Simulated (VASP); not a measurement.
# BaCrF6 (R-3m) in VASP: single point with LDA+U

Aim: the single point of BaCrF6 with LDA+U.

All numbers are computed with VASP 6.6.1; they aren't measurements. Logs are shortened: lines on timing, memory, paths and dates and some standing lists are left out, and cuts for length are marked.

### 1 The cell of the first run

It takes space group R-3m (No. 166, trigonal). Conventional cell: a = 7.328 Å, b = 7.328 Å, c = 7.137 Å, α = 90.00°, β = 90.00°, γ = 120.00°. Within 3.6 Å of Ba (site symmetry -3m) lie 12 F at 2.70 to 3.00 Å and 2 Cr at 3.57 Å. Cr (site symmetry -3m) has 6 F at 1.83 Å within 2.4 Å. F (site symmetry m) has 1 Cr at 1.83 Å within 2.4 Å.

### 2 Single point, LDA+U

Input file INCAR:

```
SYSTEM = BaCrF6
ALGO     = Normal         ! electronic algorithm
EDIFF    = 1E-6           ! SCF threshold, eV
ENCUT    = 700            ! plane-wave cutoff, eV
GGA_COMPAT= .FALSE.      
ISIF     = 2              ! what is computed and relaxed
ISMEAR   = 0              ! smearing method
LASPH    = .TRUE.         ! aspherical terms in the spheres
LCHARG   = .TRUE.         ! write CHGCAR
LDAU     = .TRUE.         ! DFT+U
LDAUJ    = 0 0.5 0      
LDAUL    = -1 2 -1        ! shell
LDAUPRINT= 1            
LDAUTYPE = 1            
LDAUU    = 0 4 0          ! U, eV
LELF     = .TRUE.         ! ELF
LMAXMIX  = 4              ! l up to which the mixer works
LREAL    = .FALSE.        ! projectors in reciprocal space
LVHAR    = .TRUE.       
LWAVE    = .FALSE.        ! write WAVECAR
NBANDS   = 43             ! bands
NELM     = 200            ! most SCF steps
PREC     = Accurate       ! precision mode
SIGMA    = 0.05           ! smearing width, eV
```

Input file KPOINTS:

```
k-points
0
G
  4 4 4
  0 0 0
```

Input file POSCAR:

```
BaCrF6
1.0
    3.6639988200      2.1154107000      2.3789998200
   -3.6639988200      2.1154107000      2.3789998200
    0.0000000000     -4.2308214000      2.3789998200
Ba Cr F
1 1 6
Direct
    0.5000000000      0.5000000000      0.5000000000
    0.0000000000      0.0000000000      0.0000000000
    0.2600000000      0.8970000000      0.2600000000
    0.2600000000      0.2600000000      0.8970000000
    0.8970000000      0.2600000000      0.2600000000
    0.7400000000      0.1030000000      0.7400000000
    0.1030000000      0.7400000000      0.7400000000
    0.7400000000      0.7400000000      0.1030000000
```

Potentials or basis: VASP PAW LDA potentials, release 64 (Ba_sv, Cr_sv, F).

The run is started by

```bash
> cat potpaw_LDA.64/Ba_sv/POTCAR potpaw_LDA.64/Cr_sv/POTCAR potpaw_LDA.64/F/POTCAR > POTCAR
> mpirun -np 1 vasp_std > vasp.out
```

OUTCAR:

```text
SYSTEM = BaCrF6
   EDIFF = 1E-6
   ENCUT = 700
   ISIF = 2
   ISMEAR = 0
   LASPH = .TRUE.
   LREAL = .FALSE.
   NELM = 200
   PREC = Accurate

 ion  position               nearest neighbor table
   1  0.500  0.500  0.500-   4 2.70   8 2.70   5 2.70   6 2.70   7 2.70   3 2.70   8 3.00   4 3.00
                             7 3.00   6 3.00   3 3.00   5 3.00   2 3.57   2 3.57
   2  0.000  0.000  0.000-   4 1.83   8 1.83   5 1.83   6 1.83   7 1.83   3 1.83   1 3.57   1 3.57

   3  0.260  0.897  0.260-   2 1.83   1 2.70   1 3.00
   4  0.260  0.260  0.897-   2 1.83   1 2.70   1 3.00
   5  0.897  0.260  0.260-   2 1.83   1 2.70   1 3.00
   6  0.740  0.103  0.740-   2 1.83   1 2.70   1 3.00
   7  0.103  0.740  0.740-   2 1.83   1 2.70   1 3.00
   8  0.740  0.740  0.103-   2 1.83   1 2.70   1 3.00

  LATTYP: Found a trigonal (rhomboedric) cell.
 ALAT       =     4.8538118899
 COS(alpha) =    -0.1396585720

  Lattice vectors:

 A1 = (   3.6639988200,   2.1154107000,   2.3789998200)
 A2 = (  -3.6639988200,   2.1154107000,   2.3789998200)
 A3 = (   0.0000000000,  -4.2308214000,   2.3789998200)

Analysis of symmetry for initial positions (statically):
=====================================================================
 Subroutine PRICEL returns:
 Original cell was already a primitive cell.

 Routine SETGRP: Setting up the symmetry group for a
 trigonal (rhombohedral) supercell.

 Subroutine GETGRP returns: Found 12 space group operations
 (whereof 12 operations were pure point group operations)
 out of a pool of 12 trial point group operations.

The static configuration has the point symmetry D_3d.

Analysis of symmetry for dynamics (positions and initial velocities):
=====================================================================
 Subroutine PRICEL returns:
 Original cell was already a primitive cell.

 Routine SETGRP: Setting up the symmetry group for a
 trigonal (rhombohedral) supercell.

[... 163 lines left out ...]
  0.0000  0.0000  0.8823  0.0000 -0.0000
 -0.0587  0.0000  0.0000  0.1717 -0.0000
  0.0000 -0.0587 -0.0000 -0.0000  0.2107

 occupancies and eigenvectors

  o =  0.1294  v = -0.0000 -0.8111 -0.0000 -0.0000 -0.5849  0.0000  0.0000  0.0000  0.0000  0.0000      0.0000  0.0000  0.0000  0.0000  0.0000  0.0000  0.0000  0.0000  0.0000  0.0000
  o =  0.1294  v =  0.0000  0.0000  0.0000  0.0000  0.0000 -0.0000 -0.8111 -0.0000 -0.0000 -0.5849      0.0000  0.0000  0.0000  0.0000  0.0000  0.0000  0.0000  0.0000  0.0000  0.0000
  o =  0.1294  v =  0.0000  0.0000  0.0000  0.0000  0.0000 -0.5849  0.0000  0.0000 -0.8111  0.0000      0.0000  0.0000  0.0000  0.0000  0.0000  0.0000  0.0000  0.0000  0.0000  0.0000
  o =  0.1294  v = -0.5849  0.0000  0.0000 -0.8111  0.0000  0.0000  0.0000  0.0000  0.0000  0.0000      0.0000  0.0000  0.0000  0.0000  0.0000  0.0000  0.0000  0.0000  0.0000  0.0000
  o =  0.2530  v = -0.0000  0.5849 -0.0000  0.0000 -0.8111  0.0000  0.0000  0.0000  0.0000  0.0000      0.0000  0.0000  0.0000  0.0000  0.0000  0.0000  0.0000  0.0000  0.0000  0.0000
  o =  0.2530  v =  0.0000  0.0000  0.0000  0.0000  0.0000 -0.0000  0.5849 -0.0000  0.0000 -0.8111      0.0000  0.0000  0.0000  0.0000  0.0000  0.0000  0.0000  0.0000  0.0000  0.0000
  o =  0.2530  v =  0.8111  0.0000 -0.0000 -0.5849 -0.0000  0.0000  0.0000  0.0000  0.0000  0.0000      0.0000  0.0000  0.0000  0.0000  0.0000  0.0000  0.0000  0.0000  0.0000  0.0000
  o =  0.2530  v =  0.0000  0.0000  0.0000  0.0000  0.0000  0.8111  0.0000 -0.0000 -0.5849 -0.0000      0.0000  0.0000  0.0000  0.0000  0.0000  0.0000  0.0000  0.0000  0.0000  0.0000
  o =  0.8823  v =  0.0000  0.0000  0.0000  0.0000  0.0000  0.0000  0.0000  1.0000 -0.0000 -0.0000      0.0000  0.0000  0.0000  0.0000  0.0000  0.0000  0.0000  0.0000  0.0000  0.0000
  o =  0.8823  v =  0.0000  0.0000  1.0000 -0.0000 -0.0000  0.0000  0.0000  0.0000  0.0000  0.0000      0.0000  0.0000  0.0000  0.0000  0.0000  0.0000  0.0000  0.0000  0.0000  0.0000

 number of electron      65.9999990 magnetization

 Free energy of the ion-electron system (eV)
  ---------------------------------------------------
  ext. energy  EPLUGINS =         0.00000000
  ---------------------------------------------------
  free energy    TOTEN  =       -47.04482812 eV

  energy without entropy =      -47.04452217  energy(sigma->0) =      -47.04467515

 E-fermi :   1.4653     XC(G=0): -10.3797

 val. band max:        1.3741739512   @ k =   0.5000   0.0000  -0.0000
 cond. band min:       1.5340690135   @ k =   0.0000   0.0000   0.0000
 fundamental gap:      0.1598950623
 Fermi energy:         1.4652907789

 k-point     1 :       0.0000    0.0000    0.0000
  band No.  band energies     occupation
      1     -71.4861      2.00000
      2     -43.8317      2.00000
      3     -43.8317      2.00000
      4     -42.0681      2.00000
      5     -24.4573      2.00000
      6     -21.6754      2.00000
[... 587 lines left out ...]
     42       9.3069      0.00000
     43      12.1697      0.00000

------------------------ aborting loop because EDIFF is reached ----------------------------------------

  FORCE on cell =-STRESS in cart. coord.  units (eV):
  Direction    XX          YY          ZZ          XY          YZ          ZX
  --------------------------------------------------------------------------------------
  -------------------------------------------------------------------------------------
  Total       -3.4755091     -3.4755091     -2.5515695     -0.0000000      0.0000000      0.0000000
  in kB      -50.3307421    -50.3307419    -36.9506694     -0.0000000      0.0000000      0.0000000
  external PRESSURE =     -45.8707178 kB  Pullay stress =       0.0000000 kB

 VOLUME and BASIS-vectors are now :
 -----------------------------------------------------------------------------
  energy-cutoff  :      700.00
  volume of cell :      110.64
      direct lattice vectors                 reciprocal lattice vectors
     3.663998820  2.115410700  2.378999820     0.136462926  0.078786907  0.140114905
    -3.663998820  2.115410700  2.378999820    -0.136462926  0.078786907  0.140114905
     0.000000000 -4.230821400  2.378999820     0.000000000 -0.157573815  0.140114905

 POSITION                                       TOTAL-FORCE (eV/Angst)
 -----------------------------------------------------------------------------------
      0.00000      0.00000      3.56850        -0.000000      0.000000      0.000000
      0.00000      0.00000      0.00000        -0.000000      0.000000      0.000000
     -2.33397      1.34752      3.37104        -0.385908      0.222804      0.191396
      0.00000     -2.69503      3.37104        -0.000000     -0.445609      0.191396
      2.33397      1.34752      3.37104         0.385908      0.222804      0.191396
      2.33397     -1.34752      3.76596         0.385908     -0.222804     -0.191396
     -2.33397     -1.34752      3.76596        -0.385908     -0.222804     -0.191396
      0.00000      2.69503      3.76596        -0.000000      0.445609     -0.191396
 -----------------------------------------------------------------------------------
    total drift:                               -0.000000      0.000000     -0.000000

  FREE ENERGIE OF THE ION-ELECTRON SYSTEM (eV)
  ---------------------------------------------------
  free  energy   TOTEN  =       -47.0448281238 eV

  energy  without entropy=      -47.0445221712  energy(sigma->0) =      -47.04467515
```

OSZICAR:

```text
N       E                     dE             d eps       ncg     rms          rms(c)
DAV:   1     0.793396902813E+03    0.79340E+03   -0.42178E+04  1407   0.206E+03
DAV:   2     0.226471858855E+02   -0.77075E+03   -0.73846E+03  1238   0.552E+02
DAV:   3    -0.518697350027E+02   -0.74517E+02   -0.73340E+02  1572   0.179E+02
DAV:   4    -0.569022899809E+02   -0.50326E+01   -0.49959E+01  2036   0.414E+01
DAV:   5    -0.571441582747E+02   -0.24187E+00   -0.24152E+00  1534   0.850E+00    0.302E+01
DAV:   6    -0.507508548886E+02    0.63933E+01   -0.72383E+01  1719   0.103E+02    0.371E+01
DAV:   7    -0.474999533966E+02    0.32509E+01   -0.17346E+01  1668   0.860E+01    0.106E+01
DAV:   8    -0.469537767763E+02    0.54618E+00   -0.16962E+00  1788   0.196E+01    0.538E+00
DAV:   9    -0.470109610537E+02   -0.57184E-01   -0.32253E-01  2028   0.414E+00    0.264E+00
DAV:  10    -0.470405382160E+02   -0.29577E-01   -0.63472E-02  1916   0.301E+00    0.679E-01
DAV:  11    -0.470425328735E+02   -0.19947E-02   -0.29082E-02  1801   0.837E-01    0.504E-01
DAV:  12    -0.470447855231E+02   -0.22526E-02   -0.19827E-03  2012   0.567E-01    0.135E-01
DAV:  13    -0.470448140957E+02   -0.28573E-04   -0.52019E-04  1993   0.343E-01    0.321E-02
DAV:  14    -0.470448260164E+02   -0.11921E-04   -0.16135E-04  1900   0.776E-02    0.197E-02
DAV:  15    -0.470448284621E+02   -0.24457E-05   -0.12315E-05  1262   0.184E-02    0.146E-02
DAV:  16    -0.470448281238E+02    0.33825E-06   -0.21935E-06  1004   0.247E-02
   1 F= -.47044828E+02 E0= -.47044675E+02  d E =-.305953E-03
```

stdout:

```text
POSCAR found type information on POSCAR BaCrF
 POSCAR found :  3 types and       8 ions
 scaLAPACK will be used
 LDA part: xc-table for (Slater(with rela. corr.)+CA(PZ))
 , standard interpolation
 POSCAR, INCAR and KPOINTS ok, starting setup
 FFT: planning ... GRIDC
 FFT: planning ... GRID_SOFT
 FFT: planning ... GRID
 WAVECAR not read
 entering main loop
```

Run time: 76 s. Hardware: 1 thread of Intel Xeon Platinum 8488C (Sapphire Rapids), shared host; peak memory 0.26 GiB.

Results:

- Free energy: -47.0448 eV
- Pressure: -4.6 GPa
- Largest force: 0.485 eV/Å
- Band gap on the k mesh: 0.16 eV

Forces in eV/Å, atoms in the order of the input:
```
Ba   0.000  0.000  0.000
Cr   0.000  0.000  0.000
F   -0.386  0.223  0.191
F    0.000 -0.446  0.191
F    0.386  0.223  0.191
F    0.386 -0.223 -0.191
F   -0.386 -0.223 -0.191
F    0.000  0.446 -0.191
```

Stress tensor (GPa, compression positive):
```
-5.03  0.00  0.00
 0.00 -5.03  0.00
 0.00  0.00 -3.70
```

Levels at points of the mesh, in eV from the valence-band top:
```
           k point  band 29  band 30  band 31  band 32  band 33  band 34  band 35  band 36  band 37  band 38
(0.00, 0.00, 0.00)    -3.32    -3.12    -3.12    -2.62     0.00     0.16     0.16     3.02     3.02     5.16
(0.50, 0.00, 0.00)    -3.23    -3.19    -3.14    -2.90     0.00     0.28     0.37     3.24     3.26     6.28
(0.50, 0.50, 0.00)    -3.42    -3.34    -3.29    -3.06    -0.16     0.30     0.51     2.87     3.13     6.12
(0.50, 0.50, 0.50)    -3.57    -3.23    -3.23    -3.20    -0.17     0.46     0.46     3.10     3.10     6.24
```

Eigenvalues of the final occupation matrices:
| site | spin | trace | eigenvalues |
| --- | --- | --- | --- |
| site 2 d | 1 | 1.65 | 0.13 0.13 0.25 0.25 0.88 |
| site 2 d | 2 | 1.65 | 0.13 0.13 0.25 0.25 0.88 |

Caveat: the cell stands under tension; spin-orbit coupling is left out, which moves the levels of the heavy elements; the run has no spin polarisation. A k mesh can miss the band edges.
